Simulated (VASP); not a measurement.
# BaTiO3 (P4mm) in VASP: notebook, part 2 of 2

VASP 6.6.1. The steps go on from the part before.

## Step 5: Single point, PBE (13.88 Å³/atom)

This run uses another cell than the first one, of 13.88 Å³/atom.

Contents of INCAR:

```
PREC = Accurate ; ENCUT = 520
EDIFF = 1E-7 ; ISMEAR = 0
SIGMA = 0.05 ; LREAL = False
LASPH = True ; NELM = 100
ALGO = Normal ; ISIF = 2
LWAVE = False ; LCHARG = False
GGA = PE ; NBANDS = 28
```

Contents of KPOINTS:

```
regular mesh
0
Gamma
  6 6 6
```

Contents of POSCAR:

```
BaTiO3
1.0
    3.9807354446      0.0000000000      0.0000000000
    0.0000000000      3.9807354446      0.0000000000
    0.0000000000      0.0000000000      4.3801467432
Ba Ti O
1 1 3
Direct
    0.0000000000      0.0000000000     -0.0246081138
    0.5000000000      0.5000000000      0.4635573720
    0.5000000000      0.5000000000      0.0546218219
    0.5000000000      0.0000000000      0.5247144600
    0.0000000000      0.5000000000      0.5247144600
```

Launch:

```bash
$ cat potpaw_PBE.64/Ba_sv/POTCAR potpaw_PBE.64/Ti_sv/POTCAR potpaw_PBE.64/O/POTCAR > POTCAR
$ mpirun -np 1 vasp_std > vasp.out
```

It took 1.9 min on 1 thread of Intel Xeon Platinum 8259CL at 2.50GHz (Skylake/Cascade Lake), shared host; peak memory 0.22 GiB.

Results (log left out):

```
Free energy            : -40.0324 eV
Pressure               : -1.1 GPa
Largest force          : 0.097 eV/Å
Band gap on the k mesh : 1.79 eV (least direct gap 2.46 eV)
```

Forces on the atoms (eV/Å):
```
Ba   0.000  0.000  0.072
Ti   0.000  0.000  0.097
O    0.000  0.000 -0.092
O    0.000  0.000 -0.039
O    0.000  0.000 -0.039
```

Stress tensor (GPa, compression positive):
```
-1.14  0.00  0.00
 0.00 -1.14  0.00
 0.00  0.00 -1.01
```

Levels at points of the mesh, in eV from the valence-band top:
```csv
k point,band 18,band 19,band 20,band 21,band 22,band 23
"(0.00, 0.00, 0.00)",-1.39,-0.66,-0.66,1.79,2.70,2.70
"(0.50, 0.00, 0.00)",-1.97,-1.73,-1.72,2.71,3.31,3.45
"(0.50, 0.50, 0.00)",-1.22,-1.22,-0.04,3.50,3.50,3.59
"(0.00, 0.00, 0.50)",-2.02,-0.75,-0.75,1.88,3.36,3.36
"(0.50, 0.00, 0.50)",-1.39,-1.23,-0.76,3.37,3.39,3.49
"(0.50, 0.50, 0.50)",-0.75,-0.75,0.00,3.74,3.74,3.92
```

Caveat: spin-orbit coupling is left out, which moves the levels of the heavy elements.

## Step 6: Relaxation of shape and atoms at fixed volume, PBE (12.81 Å³/atom)

Contents of INCAR:

```
SYSTEM = BaTiO3
ALGO     = Normal         ! electronic algorithm
EDIFF    = 1E-7           ! SCF threshold, eV
EDIFFG   = -0.01          ! ionic threshold
ENCUT    = 600            ! plane-wave cutoff, eV
GGA      = PE             ! functional
IBRION   = 2              ! ionic algorithm
ISIF     = 4              ! what is computed and relaxed
ISMEAR   = 0              ! smearing method
LASPH    = .True.         ! aspherical terms in the spheres
LCHARG   = .False.        ! write CHGCAR
LREAL    = .False.        ! projectors in reciprocal space
LWAVE    = .False.        ! write WAVECAR
NELM     = 100            ! most SCF steps
NSW      = 60             ! ionic steps
PREC     = Accurate       ! precision mode
SIGMA    = 0.05           ! smearing width, eV
```

Contents of KPOINTS:

```
k-points
0
Gamma
  6 6 6
  0 0 0
```

Contents of POSCAR:

```
BaTiO3
1.0
    3.9504453920      0.0000000000      0.0000000000
    0.0000000000      3.9504453920      0.0000000000
    0.0000000000      0.0000000000      4.1054527686
Ba Ti O
1 1 3
Direct
    0.0000000000      0.0000000000     -0.0062150910
    0.5000000000      0.5000000000      0.4763766399
    0.5000000000      0.5000000000      0.0349588170
    0.5000000000      0.0000000000      0.5189398171
    0.0000000000      0.5000000000      0.5189398171
```

Potentials or basis: VASP PAW PBE potentials, release 64 (Ba_sv, Ti_sv, O).

Launch:

```bash
$ cat potpaw_PBE.64/Ba_sv/POTCAR potpaw_PBE.64/Ti_sv/POTCAR potpaw_PBE.64/O/POTCAR > POTCAR
$ mpirun -np 1 vasp_std > vasp.out
```

It took 6.1 min on 1 thread of Intel Xeon Platinum 8259CL at 2.50GHz (Skylake/Cascade Lake), shared host; peak memory 0.25 GiB.

Results (log left out):

| Item | Value |
| --- | --- |
| Free energy | -39.9912 eV |
| Energy gained by relaxing | 1.9 meV/atom |
| Ionic steps | 9 |
| Pressure after relaxing | 5.7 GPa |
| Largest force after relaxing | 0.005 eV/Å |
| Band gap on the k mesh | 1.80 eV (least direct gap 2.20 eV) |

Forces in eV/Å, atoms in the order of the input:
```
Ba   0.000  0.000  0.002
Ti   0.000  0.000  0.000
O    0.000  0.000 -0.005
O    0.000  0.000  0.002
O    0.000  0.000  0.002
```

The path:
```
step  energy change (eV)  largest force (eV/Å)  pressure (GPa)  volume (Å³)
   1              0.0000                0.3190            7.23        64.07
   2             -0.0044                0.0870            6.48        64.07
   3             -0.0044                0.0889            6.42        64.07
   4             -0.0077                0.0697            6.11        64.07
   5             -0.0092                0.0464            5.79        64.07
   6             -0.0092                0.0468            5.76        64.07
   7             -0.0096                0.0250            5.68        64.07
   8             -0.0097                0.0172            5.63        64.07
   9             -0.0097                0.0050            5.65        64.07
```

Final structure:
```xyz
5
Lattice="3.9749 0.0000 0.0000 0.0000 3.9749 0.0000 0.0000 0.0000 4.0550" Properties=species:S:1:pos:R:3 pbc="T T T"
Ba    0.0000    0.0000    4.0541
Ti    1.9875    1.9875    1.9609
O     1.9875    1.9875    0.1096
O     1.9875    3.9749    2.0937
O     0.0000    1.9875    2.0937
```

Levels at points of the mesh, in eV from the valence-band top:
| k point | band 16 | band 17 | band 18 | band 19 | band 20 | band 21 | band 22 | band 23 | band 24 |
| --- | --- | --- | --- | --- | --- | --- | --- | --- | --- |
| (0.00, 0.00, 0.00) | -1.40 | -1.22 | -0.49 | -0.40 | -0.40 | 1.80 | 2.15 | 2.15 | 4.07 |
| (0.50, 0.00, 0.00) | -1.99 | -1.91 | -1.73 | -1.16 | -1.00 | 2.27 | 3.54 | 3.60 | 4.13 |
| (0.50, 0.50, 0.00) | -2.86 | -1.85 | -1.03 | -1.03 | -0.08 | 3.62 | 3.62 | 4.00 | 4.61 |
| (0.00, 0.00, 0.50) | -2.02 | -2.01 | -2.01 | -0.72 | -0.72 | 1.95 | 3.56 | 3.56 | 4.07 |
| (0.50, 0.00, 0.50) | -2.72 | -1.76 | -0.99 | -0.96 | -0.29 | 3.57 | 3.57 | 3.92 | 4.91 |
| (0.50, 0.50, 0.50) | -2.50 | -2.50 | -0.20 | -0.20 | 0.00 | 4.18 | 4.18 | 4.22 | 6.43 |

Caveat: spin-orbit coupling is left out, which moves the levels of the heavy elements. A k mesh can miss the band edges.

## Step 7: Summary

| task | cell | cutoff (eV) | gap on the mesh (eV) | pressure (GPa) | largest force (eV/Å) |
| --- | --- | --- | --- | --- | --- |
| single point | a = 3.968, b = 3.968, c = 4.069 Å, 5 atoms, atomic positions A | 520 | 1.81 | 6.2 | 0.06 |
| single point | a = 3.978, b = 3.978, c = 4.134 Å, 5 atoms, atomic positions B | 520 | 1.80 | 3.7 | 0.07 |
| single point | a = 3.986, b = 3.986, c = 4.285 Å, 5 atoms, atomic positions C | 520 | 1.78 | 0.0 | 0.09 |
| single point | a = 3.981, b = 3.981, c = 4.380 Å, 5 atoms, atomic positions D | 520 | 1.79 | -1.1 | 0.10 |
| relaxation of shape and atoms at fixed volume | relaxed from a = 3.950, b = 3.950, c = 4.105 Å, 5 atoms, atomic positions B | 600 | 1.80 | 5.7 | 0.01 |

Alike in all rows: level PBE; potentials or basis VASP PAW PBE potentials, release 64 (Ba_sv, Ti_sv, O); no spin polarisation; k mesh 6 × 6 × 6; smearing gaussian 0.05 eV.

Caveats: spin-orbit coupling is left out, which moves the levels of the heavy elements; the cell stands under pressure (at least some runs).

Total energies depend on the potentials used, so only differences within one code and one set of settings carry meaning.
